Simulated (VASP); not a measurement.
# SnSe2 (P-3m1) in VASP: single point with LDA

Aim: the single point of SnSe2 with LDA.

Everything below comes from runs of VASP 6.6.1. Logs are shortened: lines on timing, memory, paths and dates and some standing lists are left out, and cuts for length are marked.

## Step 1: The cell of the first run

The structure is trigonal, space group P-3m1 (No. 164). The conventional cell has a = 3.811 Å, b = 3.811 Å, c = 6.137 Å, α = 90.00°, β = 90.00°, γ = 120.00°. Sn (site symmetry -3m) has 6 Se at 2.68 Å within 3.5 Å. Se (site symmetry 3m) has 3 Sn at 2.68 Å within 3.5 Å.

## Step 2: Single point, LDA

Input file INCAR:

```
SYSTEM = SnSe2
PREC = Accurate
ENCUT = 500
EDIFF = 1E-6
ISMEAR = 0
SIGMA = 0.1
LREAL = .False.
LASPH = .True.
NELM = 120
ALGO = Normal
ISIF = 2
LWAVE = .False.
LCHARG = .False.
NBANDS = 20
GGA_COMPAT = .False.
```

Input file KPOINTS:

```
regular mesh
0
Gamma
  6 6 4
  0 0 0
```

Input file POSCAR:

```
SnSe2
1.0
    3.8109987816      0.0000000000      0.0000000000
   -1.9054993908      3.3004217586      0.0000000000
    0.0000000000      0.0000000000      6.1370000000
Sn Se
1 2
Direct
    0.0000000000      0.0000000000      0.0000000000
    0.3333333333      0.6666666667      0.2500000000
    0.6666666667      0.3333333333      0.7500000000
```

Potentials or basis: VASP PAW LDA potentials, release 64 (Sn_d, Se).

Command:

```
$ cat potpaw_LDA.64/Sn_d/POTCAR potpaw_LDA.64/Se/POTCAR > POTCAR
$ mpirun -np 1 vasp_std > vasp.out
```

OUTCAR:

```text
SYSTEM = SnSe2
   PREC = Accurate
   ENCUT = 500
   EDIFF = 1E-6
   ISMEAR = 0
   LREAL = .False.
   LASPH = .True.
   NELM = 120
   ISIF = 2

 ion  position               nearest neighbor table
   1  0.000  0.000  0.000-   2 2.68   3 2.68   2 2.68   3 2.68   3 2.68   2 2.68
   2  0.333  0.667  0.250-   1 2.68   1 2.68   1 2.68
   3  0.667  0.333  0.750-   1 2.68   1 2.68   1 2.68

  LATTYP: Found a hexagonal cell.
 ALAT       =     3.8109987816
 C/A-ratio  =     1.6103390087

  Lattice vectors:

 A1 = (   3.8109987816,   0.0000000000,   0.0000000000)
 A2 = (  -1.9054993908,   3.3004217586,   0.0000000000)
 A3 = (   0.0000000000,   0.0000000000,   6.1370000000)

Analysis of symmetry for initial positions (statically):
=====================================================================
 Subroutine PRICEL returns:
 Original cell was already a primitive cell.

 Routine SETGRP: Setting up the symmetry group for a
 hexagonal supercell.

 Subroutine GETGRP returns: Found 12 space group operations
 (whereof 12 operations were pure point group operations)
 out of a pool of 24 trial point group operations.

The static configuration has the point symmetry D_3d.

Analysis of symmetry for dynamics (positions and initial velocities):
=====================================================================
 Subroutine PRICEL returns:
 Original cell was already a primitive cell.

 Routine SETGRP: Setting up the symmetry group for a
 hexagonal supercell.

 Subroutine GETGRP returns: Found 12 space group operations
 (whereof 12 operations were pure point group operations)
 out of a pool of 24 trial point group operations.

The dynamic configuration has the point symmetry D_3d.

 Subroutine INISYM returns: Found 12 space group operations
 (whereof 12 operations are pure point group operations),
 and found     1 'primitive' translations

----------------------------------------------------------------------------------------

                                     Primitive cell

  volume of cell :      77.1906

  direct lattice vectors                    reciprocal lattice vectors
     3.810998782  0.000000000  0.000000000     0.262398405  0.151495789  0.000000000
    -1.905499391  3.300421759  0.000000000     0.000000000  0.302991579  0.000000000
     0.000000000  0.000000000  6.137000000     0.000000000  0.000000000  0.162946065

  length of vectors
     3.810998782  3.810998782  6.137000000     0.302991579  0.302991579  0.162946065

  position of ions in fractional coordinates (direct lattice)
     0.000000000  0.000000000  0.000000000
     0.333333333  0.666666667  0.250000000
     0.666666667  0.333333333  0.750000000

  ion indices of the primitive-cell ions
   primitive index   ion index
                 1           1
                 2           2
                 3           3

----------------------------------------------------------------------------------------

 KPOINTS: regular mesh

Automatic generation of k-mesh.
 Grid dimensions read from file:
 generate k-points for:    6    6    4

 Generating k-lattice:

  Cartesian coordinates                     Fractional coordinates (reciprocal lattice)
     0.043733067  0.025249298  0.000000000     0.166666667 -0.000000000  0.000000000
     0.000000000  0.050498596  0.000000000     0.000000000  0.166666667  0.000000000
     0.000000000  0.000000000  0.040736516     0.000000000  0.000000000  0.250000000

  Length of vectors
     0.050498596  0.050498596  0.040736516

  Shift w.r.t. Gamma in fractional coordinates (k-lattice)
     0.000000000  0.000000000  0.000000000

 Subroutine IBZKPT returns following result:
 ===========================================

 Found     24 irreducible k-points:

 Following reciprocal coordinates:
            Coordinates               Weight
  0.000000  0.000000  0.000000      1.000000
  0.166667  0.000000  0.000000      6.000000
  0.333333 -0.000000  0.000000      6.000000
  0.500000  0.000000  0.000000      3.000000
  0.166667  0.166667  0.000000      6.000000
  0.333333  0.166667  0.000000     12.000000
[... 16 lines left out ...]
  0.333333  0.166667  0.500000     12.000000
  0.333333  0.333333  0.500000      2.000000
   k-points           NKPTS =     24   k-points in BZ     NKDIM =     24   number of bands    NBANDS=     20
   number of dos      NEDOS =    301   number of ions     NIONS =      3
   total plane-waves  NPLWV =  37632
   dimension x,y,z NGX =    28 NGY =   28 NGZ =   48
   dimension x,y,z NGXF=    56 NGYF=   56 NGZF=   96
   ions per type =               1   2
   NGX,Y,Z   is equivalent  to a cutoff of  12.21, 12.21, 13.00 a.u.
   NGXF,Y,Z  is equivalent  to a cutoff of  24.43, 24.43, 26.01 a.u.
 SYSTEM =  SnSe2
   PREC   = accura    normal or accurate (medium, high low for compatibility)
   ISTART =      0    job   : 0-new  1-cont  2-samecut
   ICHARG =      2    charge: 1-file 2-atom 10-const
   ISPIN  =      1    spin polarized calculation?
   LNONCOLLINEAR =      F non collinear calculations
   LSORBIT =      F    spin-orbit coupling
   LASPH  =      T    aspherical Exc in radial PAW
   ENCUT  =  500.0 eV  36.75 Ry    6.06 a.u.   6.95  6.95 11.19*2*pi/ulx,y,z
   NELM   =    120;   NELMIN=  2; NELMDL= -5     # of ELM steps
   EDIFF  = 0.1E-05   stopping-criterion for ELM
   LREAL  =      F    real-space projection
   EDIFFG = 0.1E-04   stopping-criterion for IOM
   NSW    =      0    number of steps for IOM
   IBRION =     -1    ionic relax: 0-MD 1-quasi-New 2-CG
   NFREE  =      0    steps in history (QN), initial steepest desc. (CG)
   ISIF   =      2    stress and relaxation
   ISYM   =      2    0-nonsym 1-usesym 2-fastsym
   POTIM  = 0.5000    time-step for ionic-motion
   TEBEG  =    0.0;   TEEND  =   0.0 temperature during run
   PSTRESS=    0.0 pullay stress
   NELECT =      26.0000    total number of electrons
   NUPDOWN=      -1.0000    fix difference up-down
   EMIN   =  10.00;   EMAX   =-10.00  energy-range for DOS
   EFERMI =   0.00;   METHOD = LEGACY
   ISMEAR =     0;   SIGMA  =   0.10  broadening in eV -4-tet -1-fermi 0-gaus
   EFERMI_NEDOS =   21; number of points for ismear=-14 and -15
   IALGO  =     38    algorithm
   IMIX   =      4    mixing-type and parameters
     AMIX     =   0.40;   BMIX     =  1.00
     AMIX_MAG =   1.60;   BMIX_MAG =  1.00
  volume/ion in A,a.u.               =      25.73       173.64
  Fermi-wavevector in a.u.,A,eV,Ry     =   1.139054  2.152501 17.652812  1.297445
  Thomas-Fermi vector in A             =   2.275758
   LORBIT       =      0    0 simple, 1 ext, 2 COOP (PROOUT), +10 PAW based schemes
   GGA     = CA    functional components
   LHFCALC =     F    Hartree Fock is set to
   AEXX    =    0.0000 exact exchange contribution
   IVDW    =     0    specifies the selected vdW correction
   LEPSILON=     F    determine dielectric tensor
   LRPA    =     F    only Hartree local field effects (RPA)
 non-spin polarized calculation
 Gauss-broadening in eV      SIGMA  =   0.10
  energy-cutoff  :      500.00
  volume of cell :       77.19
 maximum number of plane-waves:      1968
   NGX = 13   NGY = 13   NGZ = 23

 number of electron      26.0000009 magnetization

 Free energy of the ion-electron system (eV)
  ---------------------------------------------------
  ext. energy  EPLUGINS =         0.00000000
  ---------------------------------------------------
  free energy    TOTEN  =       -13.75033659 eV

  energy without entropy =      -13.75033657  energy(sigma->0) =      -13.75033658

 E-fermi :   4.4281     XC(G=0):  -9.7840

 val. band max:        4.0888231189   @ k =   0.0000   0.0000   0.0000
 cond. band min:       4.7830250717   @ k =   0.5000   0.0000   0.2500
 fundamental gap:      0.6942019528
 Fermi energy:         4.4280592217

 k-point     1 :       0.0000    0.0000    0.0000
  band No.  band energies     occupation
      1     -17.0895      2.00000
      2     -17.0895      2.00000
      3     -17.0475      2.00000
      4     -17.0326      2.00000
      5     -17.0326      2.00000
      6      -9.9235      2.00000
[... 12 lines left out ...]
     19      13.0422      0.00000
     20      13.0423      0.00000

 k-point     2 :       0.1667    0.0000    0.0000
  band No.  band energies     occupation
      1     -17.1037      2.00000
      2     -17.0809      2.00000
      3     -17.0420      2.00000
      4     -17.0358      2.00000
      5     -17.0299      2.00000
      6      -9.6471      2.00000
[... 12 lines left out ...]
     19      12.2434      0.00000
     20      13.3014      0.00000

 k-point     3 :       0.3333   -0.0000    0.0000
  band No.  band energies     occupation
      1     -17.1352      2.00000
      2     -17.0710      2.00000
      3     -17.0512      2.00000
      4     -17.0186      2.00000
      5     -17.0170      2.00000
      6      -8.9055      2.00000
[... 12 lines left out ...]
     19      12.8887      0.00000
     20      13.7372      0.00000

 k-point     4 :       0.5000    0.0000    0.0000
  band No.  band energies     occupation
      1     -17.1514      2.00000
      2     -17.0693      2.00000
      3     -17.0561      2.00000
      4     -17.0091      2.00000
      5     -17.0072      2.00000
      6      -8.2534      2.00000
[... 12 lines left out ...]
     19      13.8888      0.00000
     20      14.6222      0.00000

 k-point     5 :       0.1667    0.1667    0.0000
  band No.  band energies     occupation
      1     -17.1202      2.00000
      2     -17.0792      2.00000
      3     -17.0428      2.00000
      4     -17.0338      2.00000
      5     -17.0169      2.00000
      6      -9.1319      2.00000
[... 12 lines left out ...]
     19      10.9795      0.00000
     20      14.1131      0.00000
[... 353 lines left out ...]
      6      -8.1547      2.00000
[... 12 lines left out ...]
     19      13.6804      0.00000
     20      14.6302      0.00000

 k-point    22 :       0.1667    0.1667    0.5000
  band No.  band energies     occupation
      1     -17.1204      2.00000
      2     -17.0792      2.00000
      3     -17.0429      2.00000
      4     -17.0338      2.00000
      5     -17.0169      2.00000
      6      -8.9725      2.00000
[... 12 lines left out ...]
     19      12.0691      0.00000
     20      13.1600      0.00000

 k-point    23 :       0.3333    0.1667    0.5000
  band No.  band energies     occupation
      1     -17.1360      2.00000
      2     -17.0823      2.00000
      3     -17.0469      2.00000
      4     -17.0202      2.00000
      5     -17.0085      2.00000
      6      -8.2225      2.00000
[... 12 lines left out ...]
     19      12.3344      0.00000
     20      13.6944      0.00000

 k-point    24 :       0.3333    0.3333    0.5000
  band No.  band energies     occupation
      1     -17.1115      2.00000
      2     -17.1115      2.00000
      3     -17.0293      2.00000
      4     -17.0293      2.00000
      5     -17.0131      2.00000
      6      -7.7714      2.00000
[... 12 lines left out ...]
     19      13.0803      0.00000
     20      13.0894      0.00000

------------------------ aborting loop because EDIFF is reached ----------------------------------------

  FORCE on cell =-STRESS in cart. coord.  units (eV):
  Direction    XX          YY          ZZ          XY          YZ          ZX
  --------------------------------------------------------------------------------------
  -------------------------------------------------------------------------------------
  Total        0.1582180      0.1582180      0.7857877     -0.0000000     -0.0000000      0.0000000
  in kB        3.2839922      3.2839922     16.3099057     -0.0000000     -0.0000000      0.0000000
  external PRESSURE =       7.6259634 kB  Pullay stress =       0.0000000 kB

 VOLUME and BASIS-vectors are now :
 -----------------------------------------------------------------------------
  energy-cutoff  :      500.00
  volume of cell :       77.19
      direct lattice vectors                 reciprocal lattice vectors
     3.810998782  0.000000000  0.000000000     0.262398405  0.151495789  0.000000000
    -1.905499391  3.300421759  0.000000000     0.000000000  0.302991579  0.000000000
     0.000000000  0.000000000  6.137000000     0.000000000  0.000000000  0.162946065

 POSITION                                       TOTAL-FORCE (eV/Angst)
 -----------------------------------------------------------------------------------
      0.00000      0.00000      0.00000        -0.000000      0.000000      0.000000
     -0.00000      2.20028      1.53425         0.000000      0.000000      0.432357
      1.90550      1.10014      4.60275        -0.000000      0.000000     -0.432357
 -----------------------------------------------------------------------------------
    total drift:                               -0.000000     -0.000000     -0.000000

  FREE ENERGIE OF THE ION-ELECTRON SYSTEM (eV)
  ---------------------------------------------------
  free  energy   TOTEN  =       -13.7503365883 eV

  energy  without entropy=      -13.7503365725  energy(sigma->0) =      -13.75033658
```

Wall time 26 s (1 thread of Intel Xeon (Emerald Rapids), shared host); peak memory 0.17 GiB.

Results:

* Free energy: -13.7503 eV
* Pressure: 0.8 GPa
* Largest force: 0.432 eV/Å
* Band gap on the k mesh: 0.69 eV (least direct gap 0.90 eV)

Forces on the atoms (eV/Å):
```
Sn   0.000  0.000  0.000
Se   0.000  0.000  0.432
Se   0.000  0.000 -0.432
```

Stress tensor (GPa, compression positive):
```
0.33 0.00 0.00
0.00 0.33 0.00
0.00 0.00 1.63
```

Levels at points of the mesh, in eV from the valence-band top:
```csv
k point,band 9,band 10,band 11,band 12,band 13,band 14,band 15,band 16,band 17,band 18
"(0.00, 0.00, 0.00)",-0.68,-0.68,-0.36,-0.36,0.00,0.90,2.82,4.55,4.55,8.05
"(0.50, 0.00, 0.00)",-4.49,-2.94,-2.67,-1.25,-0.28,1.08,3.64,5.32,5.36,7.14
"(0.00, 0.00, 0.50)",-2.11,-0.78,-0.78,-0.20,-0.20,2.35,2.77,4.27,4.27,7.99
"(0.50, 0.00, 0.50)",-4.96,-2.50,-2.00,-0.86,-0.69,0.76,4.10,4.69,5.77,6.24
```

Caveat: semilocal functionals underestimate gaps, and a narrow one can read as zero; spin-orbit coupling is left out, which moves the levels of the heavy elements. A k mesh can miss the band edges.
